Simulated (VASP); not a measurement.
# BaTiO3 (Amm2) in VASP: electric field gradients with PBEsol

Aim: the electric field gradients of BaTiO3 with PBEsol.

Program: VASP 6.6.1. These are calculated values, not measurements. Logs are shortened: lines on timing, memory, paths and dates and some standing lists are left out, and cuts for length are marked.

## Step 1: The cell of the first run

It takes space group Amm2 (No. 38, orthorhombic). The conventional cell has a = 4.037 Å, b = 5.749 Å, c = 5.766 Å, α = 90.00°, β = 90.00°, γ = 90.00°. Within 3.7 Å of Ba (site symmetry mm2) lie 12 O at 2.84 to 2.93 Å and 8 Ti at 3.48 to 3.56 Å. Ti (site symmetry mm2) has 6 O at 1.98 to 2.09 Å within 2.6 Å. Within 2.7 Å of O (site symmetry mm2) lie 2 Ti at 2.02 Å. O (site symmetry m) has 2 Ti at 1.98 to 2.09 Å within 2.6 Å.

## Step 2: Electric field gradients, PBEsol (13.38 Å³/atom)

INCAR

```
PREC = Accurate ; ENCUT = 520
EDIFF = 1E-8 ; ISMEAR = -1
SIGMA = 0.05 ; LREAL = False
LASPH = True ; NELM = 100
ALGO = Normal ; ISIF = 2
LWAVE = False ; LCHARG = False
GGA = PS ; LEFG = True
NBANDS = 28
```

KPOINTS

```
regular mesh
0
Gamma
  8 8 8
```

POSCAR

```
BaTiO3
1.0
    4.0365283808      0.0000000000      0.0000000000
    0.0000000000      2.8743838866      2.8832490314
    0.0000000000     -2.8743838866      2.8832490314
Ba Ti O
1 1 3
Direct
    0.0000000000      0.0000000000      0.0000000000
    0.5000000000      0.5079000000      0.5079000000
    0.0000000000      0.4921000000      0.4921000000
    0.5000000000      0.5025100000      0.9937100000
    0.5000000000      0.9937100000      0.5025100000
```

Potentials or basis: VASP PAW PBE potentials, release 64 (Ba_sv, Ti_sv, O).

Run with:

```sh
$ cat potpaw_PBE.64/Ba_sv/POTCAR potpaw_PBE.64/Ti_sv/POTCAR potpaw_PBE.64/O/POTCAR > POTCAR
$ mpirun -np 1 vasp_std > vasp.out
```

OUTCAR:

```text
PREC = Accurate
   ENCUT = 520
   EDIFF = 1E-8
   ISMEAR = -1
   LREAL = False
   LASPH = True
   NELM = 100
   ISIF = 2
   GGA = PS

 ion  position               nearest neighbor table
   1  0.000  0.000  0.000-   3 2.84   4 2.86   5 2.86   4 2.86   5 2.86   4 2.87   5 2.87   5 2.87
                             4 2.87   3 2.87   3 2.87   3 2.93   2 3.48   2 3.48   2 3.51   2 3.51
   2  0.500  0.508  0.508-   4 1.98   5 1.98   3 2.02   3 2.02   5 2.09   4 2.09   1 3.48   1 3.48
                             1 3.51   1 3.51   1 3.51   1 3.51   1 3.56   1 3.56
   3  0.000  0.492  0.492-   2 2.02   2 2.02   1 2.84   1 2.87   1 2.87   1 2.93
   4  0.500  0.503  0.994-   2 1.98   2 2.09   1 2.86   1 2.86   1 2.87   1 2.87
   5  0.500  0.994  0.503-   2 1.98   2 2.09   1 2.86   1 2.86   1 2.87   1 2.87

  LATTYP: Found a base centered orthorhombic cell.
 ALAT       =     5.7487677732
 B/A-ratio  =     1.0030841896
 C/A-ratio  =     0.7021554079

  Lattice vectors:

 A1 = (   0.0000000000,   2.8743838866,  -2.8832490314)
 A2 = (   0.0000000000,   2.8743838866,   2.8832490314)
 A3 = (   4.0365283808,   0.0000000000,   0.0000000000)

Analysis of symmetry for initial positions (statically):
=====================================================================
 Subroutine PRICEL returns:
 Original cell was already a primitive cell.

 Routine SETGRP: Setting up the symmetry group for a
 base centered orthorhombic supercell.

 Subroutine GETGRP returns: Found  4 space group operations
 (whereof  4 operations were pure point group operations)
 out of a pool of  8 trial point group operations.

The static configuration has the point symmetry C_2v.

Analysis of symmetry for dynamics (positions and initial velocities):
=====================================================================
 Subroutine PRICEL returns:
 Original cell was already a primitive cell.

 Routine SETGRP: Setting up the symmetry group for a
 base centered orthorhombic supercell.

 Subroutine GETGRP returns: Found  4 space group operations
 (whereof  4 operations were pure point group operations)
 out of a pool of  8 trial point group operations.

The dynamic configuration has the point symmetry C_2v.

 Subroutine INISYM returns: Found  4 space group operations
 (whereof  4 operations are pure point group operations),
 and found     1 'primitive' translations

----------------------------------------------------------------------------------------

                                     Primitive cell

  volume of cell :      66.9060

  direct lattice vectors                    reciprocal lattice vectors
     4.036528381  0.000000000  0.000000000     0.247737636  0.000000000  0.000000000
     0.000000000  2.874383887  2.883249031     0.000000000  0.173950321  0.173415475
     0.000000000 -2.874383887  2.883249031     0.000000000 -0.173950321  0.173415475

  length of vectors
     4.036528381  4.071266106  4.071266106     0.247737636  0.245625001  0.245625001

  position of ions in fractional coordinates (direct lattice)
     0.000000000  0.000000000  0.000000000
     0.500000000  0.507900000  0.507900000
     0.000000000  0.492100000  0.492100000
     0.500000000  0.502510000  0.993710000
     0.500000000  0.993710000  0.502510000

  ion indices of the primitive-cell ions
   primitive index   ion index
                 1           1
                 2           2
                 3           3
                 4           4
                 5           5

----------------------------------------------------------------------------------------

 KPOINTS: regular mesh

Automatic generation of k-mesh.
 Grid dimensions read from file:
[... 53 lines left out ...]
   NGX,Y,Z   is equivalent  to a cutoff of  12.36, 12.25, 12.25 a.u.
   NGXF,Y,Z  is equivalent  to a cutoff of  24.71, 24.50, 24.50 a.u.
 SYSTEM =  unknown system
   PREC   = accura    normal or accurate (medium, high low for compatibility)
   ISTART =      0    job   : 0-new  1-cont  2-samecut
   ICHARG =      2    charge: 1-file 2-atom 10-const
   ISPIN  =      1    spin polarized calculation?
   LNONCOLLINEAR =      F non collinear calculations
   LSORBIT =      F    spin-orbit coupling
   LASPH  =      T    aspherical Exc in radial PAW
   ENCUT  =  520.0 eV  38.22 Ry    6.18 a.u.   7.51  7.57  7.57*2*pi/ulx,y,z
   NELM   =    100;   NELMIN=  2; NELMDL= -5     # of ELM steps
   EDIFF  = 0.1E-07   stopping-criterion for ELM
   LREAL  =      F    real-space projection
   EDIFFG = 0.1E-06   stopping-criterion for IOM
   NSW    =      0    number of steps for IOM
   IBRION =     -1    ionic relax: 0-MD 1-quasi-New 2-CG
   NFREE  =      0    steps in history (QN), initial steepest desc. (CG)
   ISIF   =      2    stress and relaxation
   ISYM   =      2    0-nonsym 1-usesym 2-fastsym
   POTIM  = 0.5000    time-step for ionic-motion
   TEBEG  =    0.0;   TEEND  =   0.0 temperature during run
   PSTRESS=    0.0 pullay stress
   NELECT =      40.0000    total number of electrons
   NUPDOWN=      -1.0000    fix difference up-down
   EMIN   =  10.00;   EMAX   =-10.00  energy-range for DOS
   EFERMI =   0.00;   METHOD = LEGACY
   ISMEAR =    -1;   SIGMA  =   0.05  broadening in eV -4-tet -1-fermi 0-gaus
   EFERMI_NEDOS =   21; number of points for ismear=-14 and -15
   IALGO  =     38    algorithm
   IMIX   =      4    mixing-type and parameters
     AMIX     =   0.40;   BMIX     =  1.00
     AMIX_MAG =   1.60;   BMIX_MAG =  1.00
  volume/ion in A,a.u.               =      13.38        90.30
  Fermi-wavevector in a.u.,A,eV,Ry     =   1.379134  2.606186 25.878431  1.902011
  Thomas-Fermi vector in A             =   2.504132
   LORBIT       =      0    0 simple, 1 ext, 2 COOP (PROOUT), +10 PAW based schemes
   GGA     = PS    functional components
   LHFCALC =     F    Hartree Fock is set to
   AEXX    =    0.0000 exact exchange contribution
   IVDW    =     0    specifies the selected vdW correction
   LEPSILON=     F    determine dielectric tensor
   LRPA    =     F    only Hartree local field effects (RPA)
 non-spin polarized calculation
  energy-cutoff  :      520.00
  volume of cell :       66.91
 maximum number of plane-waves:      1824
   NGX = 15   NGY = 15   NGZ = 15

 number of electron      39.9999989 magnetization

 Free energy of the ion-electron system (eV)
  ---------------------------------------------------
  ext. energy  EPLUGINS =         0.00000000
  ---------------------------------------------------
  free energy    TOTEN  =       -41.88953531 eV

  energy without entropy =      -41.88953531  energy(sigma->0) =      -41.88953531

 E-fermi :   4.2320     XC(G=0): -11.2924

 val. band max:        3.3690144402   @ k =   0.5000   0.5000   0.5000
 cond. band min:       5.0395692558   @ k =   0.0000   0.0000   0.0000
 fundamental gap:      1.6705548156
 Fermi energy:         4.2319534245

 k-point     1 :       0.0000    0.0000    0.0000
  band No.  band energies     occupation
      1     -53.1401      2.00000
      2     -29.4484      2.00000
      3     -29.4468      2.00000
      4     -29.4423      2.00000
      5     -21.4969      2.00000
      6     -13.3481      2.00000
[... 733 lines left out ...]
     27      11.1405      0.00000
     28      12.7057      0.00000

 [... further k-points ...]

------------------------ aborting loop because EDIFF is reached ----------------------------------------

  FORCE on cell =-STRESS in cart. coord.  units (eV):
  Direction    XX          YY          ZZ          XY          YZ          ZX
  --------------------------------------------------------------------------------------
  -------------------------------------------------------------------------------------
  Total       -3.3114594     -3.5250109     -3.7937195      0.0000000      0.0000000      0.0000000
  in kB      -79.2985204    -84.4123745    -90.8470585      0.0000000      0.0000000      0.0000000
  external PRESSURE =     -84.8526511 kB  Pullay stress =       0.0000000 kB

 VOLUME and BASIS-vectors are now :
 -----------------------------------------------------------------------------
  energy-cutoff  :      520.00
  volume of cell :       66.91
      direct lattice vectors                 reciprocal lattice vectors
     4.036528381  0.000000000  0.000000000     0.247737636  0.000000000  0.000000000
     0.000000000  2.874383887  2.883249031     0.000000000  0.173950321  0.173415475
     0.000000000 -2.874383887  2.883249031     0.000000000 -0.173950321  0.173415475

 POSITION                                       TOTAL-FORCE (eV/Angst)
 -----------------------------------------------------------------------------------
      0.00000      0.00000      0.00000         0.000000     -0.000000      0.084332
      2.01826      0.00000      2.92880         0.000000     -0.000000      0.332339
      0.00000      0.00000      2.83769         0.000000     -0.000000      0.113060
      2.01826     -1.41190      4.31397         0.000000      0.113139     -0.264866
      2.01826      1.41190      4.31397         0.000000     -0.113139     -0.264866
 -----------------------------------------------------------------------------------
    total drift:                                0.000000     -0.000000     -0.000311

  FREE ENERGIE OF THE ION-ELECTRON SYSTEM (eV)
  ---------------------------------------------------
  free  energy   TOTEN  =       -41.8895353093 eV

  energy  without entropy=      -41.8895353057  energy(sigma->0) =      -41.88953531

 Electric field gradients (V/A^2)
---------------------------------------------------------------------
 ion       V_xx      V_yy      V_zz      V_xy      V_xz      V_yz
---------------------------------------------------------------------
   1       0.719    -1.233     0.514    -0.000    -0.000    -0.000
   2      -5.503     2.858     2.644     0.000    -0.000    -0.000
   3      25.589   -12.368   -13.220     0.000    -0.000    -0.000
   4     -13.791     6.405     7.386     0.000     0.000   -19.263
   5     -13.791     6.405     7.386    -0.000    -0.000    19.263
---------------------------------------------------------------------

 Electric field gradients after diagonalization (V/A^2)
 (convention: |V_zz| > |V_xx| > |V_yy|)
----------------------------------------------------------------------
 ion       V_xx      V_yy      V_zz     asymmetry (V_yy - V_xx)/ V_zz
----------------------------------------------------------------------
   1       0.719     0.514    -1.233       0.166
   2       2.858     2.644    -5.503       0.039
   3     -13.220   -12.368    25.589       0.033
   4     -13.791   -12.373    26.164       0.054
   5     -13.791   -12.373    26.164       0.054
----------------------------------------------------------------------

           NMR quadrupolar parameters

 Cq : quadrupolar parameter    Cq=e*Q*V_zz/h
 eta: asymmetry parameters     (V_yy - V_xx)/ V_zz
 Q  : nuclear electric quadrupole moment in mb (millibarn)
----------------------------------------------------------------------
 ion       Cq(MHz)       eta       Q (mb)
----------------------------------------------------------------------
   1      -0.003       0.166       1.000
   2      -0.013       0.039       1.000
   3       0.062       0.033       1.000
   4       0.063       0.054       1.000
   5       0.063       0.054       1.000
----------------------------------------------------------------------
```

It took 97 s on 1 thread of Intel Xeon 6975P-C (Granite Rapids), shared host; peak memory 0.31 GiB.

What came out:

| Quantity | Value |
| --- | --- |
| Free energy | -41.8895 eV |
| Pressure | -8.5 GPa |
| Largest force | 0.332 eV/Å |
| Band gap on the k mesh | 1.67 eV (least direct gap 1.88 eV) |
| Largest electric field gradient by atom | Ba -1.2; Ti -5.5; O +25.6, +26.2 (each value once) V/Å² |

Forces on the atoms (eV/Å):
```
Ba   0.000  0.000  0.084
Ti   0.000  0.000  0.332
O    0.000  0.000  0.113
O    0.000  0.113 -0.265
O    0.000 -0.113 -0.265
```

Electric field gradients, principal values (V/Å²):
```
atom    least   middle  greatest (by size)
1 Ba    0.514    0.719              -1.233
2 Ti    2.644    2.858              -5.503
 3 O  -12.368  -13.220              25.589
 4 O  -12.373  -13.791              26.164
 5 O  -12.373  -13.791              26.164
```

Caveat: the cell stands under tension; without QUAD_EFG the Cq values of the log hold for a quadrupole moment of 1 mb, not for the nuclei; the PAW data sets were made with another functional, which shifts forces and pressure a little; spin-orbit coupling is left out, which moves the levels of the heavy elements. A k mesh can miss the band edges.
